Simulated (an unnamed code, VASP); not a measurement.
# Two plane-wave programs on HPbNO4

File INCAR:

```
ALGO = Normal ; EDIFF = 1E-6
ENCUT = 520 ; GGA = RE
ISIF = 2 ; ISMEAR = -1
LASPH = True ; LCHARG = True
LELF = True ; LREAL = False
LVHAR = True ; LWAVE = False
NBANDS = 57 ; NELM = 80
PREC = Accurate ; SIGMA = 0.05
```

File KPOINTS:

```
k-points
0
Gamma
  6 5 4
```

Contents of POSCAR:

```
HPbNO4
1.0
    4.9245300000      0.0000000000      0.0000000000
    0.0000000000      5.5972000000      0.0000000000
    0.0000000000      0.0000000000      7.2434700000
H Pb N O
2 2 2 8
Direct
    0.0000000000      0.5000000000      0.1931700000
    0.5000000000      0.0000000000      0.8068300000
    0.5000000000      0.5000000000      0.9525700000
    0.0000000000      0.0000000000      0.0474300000
    0.0000000000      0.0000000000      0.6365400000
    0.5000000000      0.5000000000      0.3634600000
    0.0000000000      0.5000000000      0.0586000000
    0.5000000000      0.0000000000      0.9414000000
    0.0000000000      0.1956900000      0.7299500000
    0.0000000000      0.8043100000      0.7299500000
    0.0000000000      0.0000000000      0.4675000000
    0.5000000000      0.6956900000      0.2700500000
    0.5000000000      0.3043100000      0.2700500000
    0.5000000000      0.5000000000      0.5325000000
```

File input.yaml:

```yaml
crystal:
  lattice:
    - [4.92453, 0.0, 0.0]
    - [0.0, 5.5972, 0.0]
    - [0.0, 0.0, 7.24347]
  atoms:
    - { symbol: H, position: [0.0, 0.5, 0.19317] }
    - { symbol: H, position: [0.5, 0.0, 0.80683] }
    - { symbol: Pb, position: [0.5, 0.5, 0.95257] }
    - { symbol: Pb, position: [0.0, 0.0, 0.04743] }
    - { symbol: "N", position: [0.0, 0.0, 0.63654] }
    - { symbol: "N", position: [0.5, 0.5, 0.36346] }
    - { symbol: O, position: [0.0, 0.5, 0.0586] }
    - { symbol: O, position: [0.5, 0.0, 0.9414] }
    - { symbol: O, position: [0.0, 0.19569, 0.72995] }
    - { symbol: O, position: [0.0, 0.80431, 0.72995] }
    - { symbol: O, position: [0.0, 0.0, 0.4675] }
    - { symbol: O, position: [0.5, 0.69569, 0.27005] }
    - { symbol: O, position: [0.5, 0.30431, 0.27005] }
    - { symbol: O, position: [0.5, 0.5, 0.5325] }
hamiltonian:
  xc: revpbe
  pseudopotentials: { kind: paw }
kpoints:
  mp_grid: { grid: [6, 5, 4] }
  band_path:
    path:
      - [[0.0, 0.0, 0.0], [0.5, 0.0, 0.0], [0.5, 0.5, 0.0], [0.0, 0.5, 0.0], [0.0, 0.0, 0.0], [0.0, 0.0, 0.5], [0.5, 0.0, 0.5], [0.5, 0.5, 0.5], [0.0, 0.5, 0.5], [0.0, 0.0, 0.5]]
      - [[0.0, 0.5, 0.0], [0.0, 0.5, 0.5]]
      - [[0.5, 0.0, 0.5], [0.5, 0.0, 0.0]]
      - [[0.5, 0.5, 0.0], [0.5, 0.5, 0.5]]
    npoints: 10
scf:
  occupations: { method: fermi_dirac, width: 0.05 }
  n_extra_bands: 35
output:
  forces: true
  stress: true
  eigenvalues: true
  fatbands: false
  write_density: true
  write_potential: true
  elf: true
  volumetric_format: npy
```

Alike in both runs: functional revPBE; k mesh 6 × 5 × 4; occupations fermi-dirac, width 0.05 eV; no spin polarisation.

|  | VASP | unnamed code |
| --- | --- | --- |
| version | VASP 6.6.1 | unnamed code |
| potentials or method | VASP PAW PBE potentials, release 64 (H, Pb_d, N, O) | unnamed-code PAW |
| plane-wave cutoff (eV) | 520 | 420 |
| valence electrons in the cell | 88 | 88 |
| task | single point | band structure |

```csv
,VASP,unnamed code,unnamed code less VASP
gap on the k mesh at the Fermi level (eV),2.92,2.93,+0.014
least direct gap on the mesh (eV),3.03,3.04,+0.011
pressure (GPa),2.8,2.1,-0.63
"traceless stress, the component that is largest in VASP (GPa)",-1.24,-0.35,+0.885
rms of the force components (eV/Å),0.235,0.083,-0.1523
```

VASP's potentials were made for PBE, not for revPBE. Atom by atom the forces differ by 0.165 eV/Å (rms over components). One of these differences is far larger than is usual between the two programs; its cause wasn't traced. The functional is the same, so the differences come from potentials, cutoffs and numerics.

Neither program's run includes spin-orbit coupling. Noted on VASP's run: the standard files for N, O and F lose accuracy on very short bonds. Noted on the unnamed code's run: the k mesh misses the band edges, so the gap on the mesh is wider than the one along the path.

Cost of the runs:

- unnamed code: 9.2 s of wall time on 8 threads of an AMD EPYC 7B13 (Zen 3), started by `dft run input.yaml --threads 8 --pin off --max-ram 20480MiB --backend cpu --events-out ev --progress --plain --runs-dir out`.

Each time is that of a single run on a host shared with other jobs, which can slow it. A time includes anything else that the run computed. The unnamed code was a development build. These times show the scale of the cost.
